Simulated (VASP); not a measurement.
# LiCdI (Pnma) in VASP: single point with PBE

Aim: the single point of LiCdI with PBE.

Everything below comes from runs of VASP 6.6.1. Logs are shortened: lines on timing, memory, paths and dates and some standing lists are left out, and cuts for length are marked.

## (1) The cell of the first run

Symmetry: Pnma, No. 62, orthorhombic system. The conventional cell has a = 7.685 Å, b = 4.585 Å, c = 8.940 Å, α = 90.00°, β = 90.00°, γ = 90.00°. Cd (site symmetry m) has 4 I at 2.93 to 3.01 Å and 2 Cd at 3.39 Å and 6 Li at 3.49 to 3.72 Å within 3.9 Å. I (site symmetry m) has 4 Cd at 2.93 to 3.01 Å and 5 Li at 3.25 to 3.28 Å within 3.9 Å. Within 4.3 Å of Li (site symmetry m) lie 5 I at 3.25 to 3.28 Å and 6 Cd at 3.49 to 3.72 Å and 4 Li at 4.02 to 4.04 Å.

## (2) Single point, PBE

File INCAR:

```
ALGO = Normal
EDIFF = 1E-6
ENCUT = 520
GGA = PE
ISIF = 2
ISMEAR = -1
LASPH = T
LCHARG = T
LELF = T
LREAL = F
LVHAR = T
LWAVE = F
NBANDS = 56
NELM = 60
PREC = Accurate
SIGMA = 0.0101
```

File KPOINTS:

```
k-points
0
Gamma
  4 6 3
```

File POSCAR:

```
LiCdI
1.0
    7.6846520000      0.0000000000      0.0000000000
    0.0000000000      4.5850470000      0.0000000000
    0.0000000000      0.0000000000      8.9403270000
Cd I Li
4 4 4
Direct
    0.1453000000      0.2500000000      0.0620000000
    0.3547000000      0.7500000000      0.5620000000
    0.6453000000      0.2500000000      0.4380000000
    0.8547000000      0.7500000000      0.9380000000
    0.2611100000      0.2500000000      0.3749700000
    0.2388900000      0.7500000000      0.8749700000
    0.7611100000      0.2500000000      0.1250300000
    0.7388900000      0.7500000000      0.6250300000
    0.0365400000      0.2500000000      0.6834400000
    0.4634600000      0.7500000000      0.1834400000
    0.5365400000      0.2500000000      0.8165600000
    0.9634600000      0.7500000000      0.3165600000
```

Potentials or basis: VASP PAW PBE potentials, release 64 (Cd, I, Li_sv).

On the command line:

```sh
cat potpaw_PBE.64/Cd/POTCAR potpaw_PBE.64/I/POTCAR potpaw_PBE.64/Li_sv/POTCAR > POTCAR
mpirun -np 1 vasp_std > vasp.out
```

OUTCAR:

```text
EDIFF = 1E-6
   ENCUT = 520
   GGA = PE
   ISIF = 2
   ISMEAR = -1
   LASPH = T
   LREAL = F
   NELM = 60
   PREC = Accurate

 ion  position               nearest neighbor table
   1  0.145  0.250  0.062-   6 2.93   6 2.93   5 2.94   7 3.01   4 3.39   4 3.39
   2  0.355  0.750  0.562-   5 2.93   5 2.93   6 2.94   8 3.01   3 3.39   3 3.39
   3  0.645  0.250  0.438-   8 2.93   8 2.93   7 2.94   5 3.01   2 3.39   2 3.39
   4  0.855  0.750  0.938-   7 2.93   7 2.93   8 2.94   6 3.01   1 3.39   1 3.39
   5  0.261  0.250  0.375-   2 2.93   2 2.93   1 2.94   3 3.01
   6  0.239  0.750  0.875-   1 2.93   1 2.93   2 2.94   4 3.01
   7  0.761  0.250  0.125-   4 2.93   4 2.93   3 2.94   1 3.01
   8  0.739  0.750  0.625-   3 2.93   3 2.93   4 2.94   2 3.01
   9  0.037  0.250  0.683-
  10  0.463  0.750  0.183-
  11  0.537  0.250  0.817-
  12  0.963  0.750  0.317-

  LATTYP: Found a simple orthorhombic cell.
 ALAT       =     4.5850470000
 B/A-ratio  =     1.6760246951
 C/A-ratio  =     1.9498877547

  Lattice vectors:

 A1 = (   0.0000000000,  -4.5850470000,   0.0000000000)
 A2 = (   7.6846520000,   0.0000000000,   0.0000000000)
 A3 = (   0.0000000000,   0.0000000000,   8.9403270000)

Analysis of symmetry for initial positions (statically):
=====================================================================
 Subroutine PRICEL returns:
 Original cell was already a primitive cell.

 Routine SETGRP: Setting up the symmetry group for a
 simple orthorhombic supercell.

 Subroutine GETGRP returns: Found  8 space group operations
 (whereof  2 operations were pure point group operations)
 out of a pool of  8 trial point group operations.

The static configuration has the point symmetry S_2 .
 The point group associated with its full space group is D_2h.

Analysis of symmetry for dynamics (positions and initial velocities):
=====================================================================
 Subroutine PRICEL returns:
 Original cell was already a primitive cell.

 Routine SETGRP: Setting up the symmetry group for a
 simple orthorhombic supercell.

 Subroutine GETGRP returns: Found  8 space group operations
 (whereof  2 operations were pure point group operations)
[... 127 lines left out ...]
   NFREE  =      0    steps in history (QN), initial steepest desc. (CG)
   ISIF   =      2    stress and relaxation
   ISYM   =      2    0-nonsym 1-usesym 2-fastsym
   POTIM  = 0.5000    time-step for ionic-motion
   TEBEG  =    0.0;   TEEND  =   0.0 temperature during run
   PSTRESS=    0.0 pullay stress
   NELECT =      88.0000    total number of electrons
   NUPDOWN=      -1.0000    fix difference up-down
   EMIN   =  10.00;   EMAX   =-10.00  energy-range for DOS
   EFERMI =   0.00;   METHOD = LEGACY
   ISMEAR =    -1;   SIGMA  =   0.01  broadening in eV -4-tet -1-fermi 0-gaus
   EFERMI_NEDOS =   21; number of points for ismear=-14 and -15
   IALGO  =     38    algorithm
   IMIX   =      4    mixing-type and parameters
     AMIX     =   0.40;   BMIX     =  1.00
     AMIX_MAG =   1.60;   BMIX_MAG =  1.00
  volume/ion in A,a.u.               =      26.25       177.15
  Fermi-wavevector in a.u.,A,eV,Ry     =   1.070193  2.022371 15.582917  1.145312
  Thomas-Fermi vector in A             =   2.205895
   LORBIT       =      0    0 simple, 1 ext, 2 COOP (PROOUT), +10 PAW based schemes
   GGA     = PE    functional components
   LHFCALC =     F    Hartree Fock is set to
   AEXX    =    0.0000 exact exchange contribution
   IVDW    =     0    specifies the selected vdW correction
   LEPSILON=     F    determine dielectric tensor
   LRPA    =     F    only Hartree local field effects (RPA)
 non-spin polarized calculation
  energy-cutoff  :      520.00
  volume of cell :      315.01
 maximum number of plane-waves:      8520
 NGX is ok and might be reduce to    60

 number of electron      88.0000024 magnetization

 Free energy of the ion-electron system (eV)
  ---------------------------------------------------
  ext. energy  EPLUGINS =         0.00000000
  ---------------------------------------------------
  free energy    TOTEN  =       -15.93679536 eV

  energy without entropy =      -15.93632133  energy(sigma->0) =      -15.93655834

 E-fermi :   4.7583     XC(G=0):  -8.8537

 val. band max:        4.7242288998   @ k =   0.0000   0.1667   0.0000
 cond. band min:       4.7966292477   @ k =   0.5000   0.3333   0.0000
 fundamental gap:      0.0724003480
 Fermi energy:         4.7583076868

 k-point     1 :       0.0000    0.0000    0.0000
  band No.  band energies     occupation
      1     -44.0157      2.00000
      2     -44.0155      2.00000
      3     -44.0155      2.00000
      4     -44.0154      2.00000
      5     -10.5130      2.00000
      6     -10.2712      2.00000
[... 1405 lines left out ...]
     55       7.7424      0.00000
     56       7.7425      0.00000

------------------------ aborting loop because EDIFF is reached ----------------------------------------

  FORCE on cell =-STRESS in cart. coord.  units (eV):
  Direction    XX          YY          ZZ          XY          YZ          ZX
  --------------------------------------------------------------------------------------
  -------------------------------------------------------------------------------------
  Total       10.0719253     15.0110449     21.3639078     -0.0000000      0.0000000      0.0000000
  in kB       51.2273251     76.3484292    108.6600442     -0.0000000      0.0000000      0.0000000
  external PRESSURE =      78.7452662 kB  Pullay stress =       0.0000000 kB

 VOLUME and BASIS-vectors are now :
 -----------------------------------------------------------------------------
  energy-cutoff  :      520.00
  volume of cell :      315.01
      direct lattice vectors                 reciprocal lattice vectors
     7.684652000  0.000000000  0.000000000     0.130129510  0.000000000  0.000000000
     0.000000000  4.585047000  0.000000000     0.000000000  0.218100272  0.000000000
     0.000000000  0.000000000  8.940327000     0.000000000  0.000000000  0.111852732

 POSITION                                       TOTAL-FORCE (eV/Angst)
 -----------------------------------------------------------------------------------
      1.11658      1.14626      0.55430         0.062786     -0.000000      0.246908
      2.72575      3.43879      5.02446        -0.062786     -0.000000      0.246908
      4.95891      1.14626      3.91586         0.062786     -0.000000     -0.246908
      6.56807      3.43879      8.38603        -0.062786      0.000000     -0.246908
      2.00654      1.14626      3.35235        -1.496522     -0.000000     -0.579135
      1.83579      3.43879      7.82252         1.496522     -0.000000     -0.579135
      5.84887      1.14626      1.11781        -1.496522     -0.000000      0.579135
      5.67811      3.43879      5.58797         1.496522      0.000000      0.579135
      0.28080      1.14626      6.11018         0.039761     -0.000000      0.070496
      3.56153      3.43879      1.64001        -0.039761     -0.000000      0.070496
      4.12312      1.14626      7.30031         0.039761     -0.000000     -0.070496
      7.40385      3.43879      2.83015        -0.039761     -0.000000     -0.070496
 -----------------------------------------------------------------------------------
    total drift:                                0.000000     -0.000000      0.000000

  FREE ENERGIE OF THE ION-ELECTRON SYSTEM (eV)
  ---------------------------------------------------
  free  energy   TOTEN  =       -15.9367953554 eV

  energy  without entropy=      -15.9363213342  energy(sigma->0) =      -15.93655834
```

OSZICAR:

```text
N       E                     dE             d eps       ncg     rms          rms(c)
DAV:   1     0.657473874848E+03    0.65747E+03   -0.38462E+04  2688   0.148E+03
DAV:   2     0.503580614806E+02   -0.60712E+03   -0.58376E+03  2808   0.365E+02
DAV:   3    -0.588716364793E+01   -0.56245E+02   -0.54854E+02  3232   0.102E+02
DAV:   4    -0.155019241237E+02   -0.96148E+01   -0.95254E+01  4760   0.214E+01
DAV:   5    -0.161025266859E+02   -0.60060E+00   -0.59992E+00  3544   0.645E+00    0.281E+01
DAV:   6    -0.159373722590E+02    0.16515E+00   -0.80295E-01  3520   0.590E+00    0.168E+01
DAV:   7    -0.159406821333E+02   -0.33099E-02   -0.22112E-01  3312   0.203E+00    0.890E-01
DAV:   8    -0.159365059780E+02    0.41762E-02   -0.44735E-02  3416   0.138E+00    0.569E-01
DAV:   9    -0.159366651750E+02   -0.15920E-03   -0.42264E-03  3176   0.262E-01    0.320E-01
DAV:  10    -0.159367733428E+02   -0.10817E-03   -0.23148E-04  3592   0.710E-02    0.641E-02
DAV:  11    -0.159367957714E+02   -0.22429E-04   -0.54931E-05  3384   0.260E-02    0.116E-02
DAV:  12    -0.159367959998E+02   -0.22843E-06   -0.11391E-05  3032   0.158E-02    0.767E-03
DAV:  13    -0.159367953554E+02    0.64443E-06   -0.16635E-06  2224   0.433E-03
   1 F= -.15936795E+02 E0= -.15936558E+02  d E =-.474021E-03
```

Wall time 9 min (1 thread of Intel Xeon 8481C, shared host); peak memory 0.61 GiB.

Results:

* Free energy: -15.9368 eV
* Largest force: 1.605 eV/Å
* Band gap on the k mesh: zero (bands 44 and 45 overlap by 0.28 eV)

Forces on the atoms (eV/Å):
```
Cd   0.063  0.000  0.247
Cd  -0.063  0.000  0.247
Cd   0.063  0.000 -0.247
Cd  -0.063  0.000 -0.247
I   -1.497  0.000 -0.579
I    1.497  0.000 -0.579
I   -1.497  0.000  0.579
I    1.497  0.000  0.579
Li   0.040  0.000  0.070
Li  -0.040  0.000  0.070
Li   0.040  0.000 -0.070
Li  -0.040  0.000 -0.070
```

Levels at points of the mesh, in eV from the Fermi level:
| k point | band 40 | band 41 | band 42 | band 43 | band 44 | band 45 | band 46 | band 47 | band 48 | band 49 |
| --- | --- | --- | --- | --- | --- | --- | --- | --- | --- | --- |
| (0.00, 0.00, 0.00) | -4.01 | -3.05 | -2.27 | -0.60 | -0.57 | 0.86 | 0.94 | 1.15 | 1.67 | 1.93 |
| (0.50, 0.00, 0.00) | -4.10 | -2.21 | -2.21 | -0.88 | -0.88 | 0.48 | 0.48 | 0.93 | 0.93 | 1.57 |
| (0.00, 0.50, 0.00) | -4.55 | -0.90 | -0.90 | -0.36 | -0.36 | -0.12 | -0.12 | 0.87 | 0.87 | 1.31 |
| (0.50, 0.50, 0.00) | -4.67 | -0.54 | -0.54 | -0.54 | -0.54 | 0.21 | 0.21 | 0.21 | 0.21 | 1.44 |

Caveat: the cutoff is under 1.25 times the usual one of these potentials, so pressure, stress and relaxed cells hold a basis-set (Pulay) error; spin-orbit coupling is left out, which moves the levels of the heavy elements; forces of over 1 eV/Å act on the atoms, so gaps and moduli don't describe the material at rest.

The gap in the log of VASP goes by the Fermi energy; the results here count the filled bands.